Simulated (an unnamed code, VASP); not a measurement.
ZrB: VASP beside the unnamed code

File POSCAR:

```
ZrB
1.0
    0.0000000000      2.3250000000      2.3250000000
    2.3250000000      0.0000000000      2.3250000000
    2.3250000000      2.3250000000      0.0000000000
Zr B
1 1
Direct
    0.0000000000      0.0000000000      0.0000000000
    0.5000000000      0.5000000000      0.5000000000
```

Contents of INCAR.step1:

```
SYSTEM = ZrB
PREC     = Accurate       ! precision mode
ENCUT    = 600            ! plane-wave cutoff, eV
ISMEAR   = 0              ! smearing method
SIGMA    = 0.1            ! smearing width, eV
LREAL    = .False.        ! projectors in reciprocal space
LASPH    = .True.         ! aspherical terms in the spheres
NELM     = 60             ! most SCF steps
GGA      = PE             ! functional
ALGO     = Normal         ! electronic algorithm
EDIFF    = 1E-4           ! SCF threshold, eV
LWAVE    = .True.         ! write WAVECAR
LCHARG   = .False.        ! write CHGCAR
```

File INCAR.step2:

```
SYSTEM = ZrB
PREC     = Accurate       ! precision mode
ENCUT    = 600            ! plane-wave cutoff, eV
EDIFF    = 1E-6           ! SCF threshold, eV
ISMEAR   = 0              ! smearing method
SIGMA    = 0.1            ! smearing width, eV
LREAL    = .False.        ! projectors in reciprocal space
LASPH    = .True.         ! aspherical terms in the spheres
NELM     = 60             ! most SCF steps
ALGO     = Normal         ! electronic algorithm
ISIF     = 3              ! what is computed and relaxed
LWAVE    = .False.        ! write WAVECAR
LCHARG   = .False.        ! write CHGCAR
METAGGA  = R2SCAN         ! meta-GGA
LMIXTAU  = .True.       
IBRION   = 2              ! ionic algorithm
NSW      = 90             ! ionic steps
EDIFFG   = -0.04          ! ionic threshold
ISTART   = 1
```

KPOINTS

```
Automatic mesh
0
Gamma
  6 6 6
  0 0 0
```

Input for the unnamed code:

```yaml
crystal:
  lattice:
    - [0.0, 2.325, 2.325]
    - [2.325, 0.0, 2.325]
    - [2.325, 2.325, 0.0]
  atoms:
    - { symbol: Zr, position: [0.0, 0.0, 0.0] }
    - { symbol: B, position: [0.5, 0.5, 0.5] }
basis:
  ecutwfc: 500
kpoints:
  mp_grid: { grid: [6, 6, 6] }
hamiltonian:
  xc: r2scan
scf:
  occupations: { method: gaussian, width: 0.1 }
  lower_state_search: "off"
output:
  forces: true
  stress: true
  eigenvalues: true
relax:
  adjacent_minimum: "off"
  f_tol: 0.04
  max_steps: 70
  cell: { stress_tol: 0.4 }
```

Alike in both runs: task relaxation of cell and atoms; functional r2SCAN; k mesh 6 × 6 × 6; occupations gaussian, width 0.1 eV; no spin polarisation.

|  | VASP | unnamed code |
| --- | --- | --- |
| version | VASP 6.6.1 | unnamed code |
| potentials or method | VASP PAW PBE potentials, release 64 (Zr_sv, B) | scalar-relativistic, plane waves, PAW |
| plane-wave cutoff (eV) | 600 | 500 |
| valence electrons in the cell | 15 | 15 |

The unnamed code gave:

| Item | Value |
| --- | --- |
| gap on the k mesh at the Fermi level, each at its own relaxed structure (eV) | none |
| relaxed volume (Å³/atom) | 14.83 |
| relaxed length of the cell vector where the two differ most in proportion (Å) | 3.474 |

**Question.** Which values does VASP return?

**Answer.** gap on the k mesh at the Fermi level, each at its own relaxed structure (eV): none; relaxed volume (Å³/atom): 14.86; relaxed length of the cell vector where the two differ most in proportion (Å): 3.477.

VASP's potentials were made for PBE, not for r2SCAN. A gap of «none» marks a metal or a gap that the smearing closes.

The k mesh is coarse, so the values compare programs but aren't converged. Noted on VASP's run: the volume moved by over 15 %.

Run times:

|  | VASP | unnamed code |
| --- | --- | --- |
| wall time | not given | 15 s |
| run on | 1 core | 1 thread |
| processor | Intel Xeon 6975P-C (Granite Rapids) | not recorded |
| launch command | `mpirun -np 1 vasp_std > vasp.out` | `dft run input.yaml --threads 1 --pin off --max-ram 2560MiB --backend cpu --events-out ev --progress --plain --runs-dir out` |

Each time is that of a single run on a shared host, so it is rough. The unnamed code's time covers its whole relaxation, of 5 steps. The unnamed code was a development build.
